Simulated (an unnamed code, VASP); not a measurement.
Two plane-wave programs on Bi

The input POSCAR:

```
Bi
1.0
    3.5056792165      0.0000000000      0.0000000000
   -1.7528396083      3.0360072590      0.0000000000
    0.0000000000      0.0000000000     11.7540415317
Bi
4
Direct
    0.0000000000      1.0000000000      0.0000000000
    0.0000000000      1.0000000000      0.5000000000
    0.3333333333      0.6666666667      0.2500000000
    0.6666666667      0.3333333333      0.7500000000
```

INCAR.step1

```
PREC = Accurate ; ENCUT = 520
ISMEAR = -1 ; SIGMA = 0.1
LREAL = False ; LASPH = True
NELM = 80 ; NBANDS = 38
GGA = PE ; ALGO = Normal
EDIFF = 1E-4 ; LWAVE = True
LCHARG = False
```

File INCAR.step2:

```
PREC = Accurate ; ENCUT = 520
EDIFF = 1E-6 ; ISMEAR = -1
SIGMA = 0.1 ; LREAL = False
LASPH = True ; NELM = 80
ALGO = Normal ; ISIF = 2
LWAVE = False ; LCHARG = False
METAGGA = R2SCAN ; LMIXTAU = True
NBANDS = 38 ; ISTART = 1
```

KPOINTS

```
Automatic mesh
0
Gamma
  12 12 3
```

Input for the unnamed code:

```yaml
crystal:
  lattice:
    - [3.5056792165, 0.0, 0.0]
    - [-1.7528396083, 3.036007259, 0.0]
    - [0.0, 0.0, 11.7540415317]
  atoms:
    - { symbol: Bi, position: [0.0, 1.0, 0.0] }
    - { symbol: Bi, position: [0.0, 1.0, 0.5] }
    - { symbol: Bi, position: [0.3333333333, 0.6666666667, 0.25] }
    - { symbol: Bi, position: [0.6666666667, 0.3333333333, 0.75] }
hamiltonian:
  xc: r2scan
  pseudopotentials:
    kind: paw
    paw:
      Bi: "pseudopotentials/Bi.paw"
basis:
  ecutwfc: 500
  fft_grid_basis: typed
kpoints:
  mp_grid: { grid: [12, 12, 3], shift: [0, 0, 0] }
magnetization:
  spin_polarized: false
scf:
  occupations: { method: fermi_dirac, width: 0.1 }
  lower_state_search: "off"
output:
  stress: true
```

Alike in both runs: task single point; functional r2SCAN; k mesh 12 × 12 × 3; occupations fermi-dirac, width 0.1 eV; no spin polarisation.

|  | VASP | unnamed code |
| --- | --- | --- |
| version | VASP 6.6.1 | unnamed code |
| potentials or method | VASP PAW PBE potentials, release 64 (Bi_d) | plane waves (500 eV) with PAW, scalar-relativistic |
| plane-wave cutoff (eV) | 520 | 500 |
| valence electrons in the cell | 60 | 60 |

|  | VASP | unnamed code | unnamed code less VASP |
| --- | --- | --- | --- |
| pressure (GPa) | -0.2 | -0.1 | +0.03 |
| traceless stress, the component that is largest in VASP (GPa) | 0.17 | 0.17 | -0.002 |

VASP's potentials were made for PBE, not for r2SCAN.

Neither program's run includes spin-orbit coupling.

Cost of the runs:

- unnamed code: 35 s of wall time on 1 thread of an Intel Xeon Platinum 8259CL (Skylake/Cascade Lake), started by `dft run input.yaml --threads 1 --pin off --max-ram 3584MiB --backend cpu --events-out ev --progress --plain --runs-dir out`.

Each time is that of a single run on a host shared with other jobs, which can slow it. A time includes anything else that the run computed. The unnamed code was a development build.
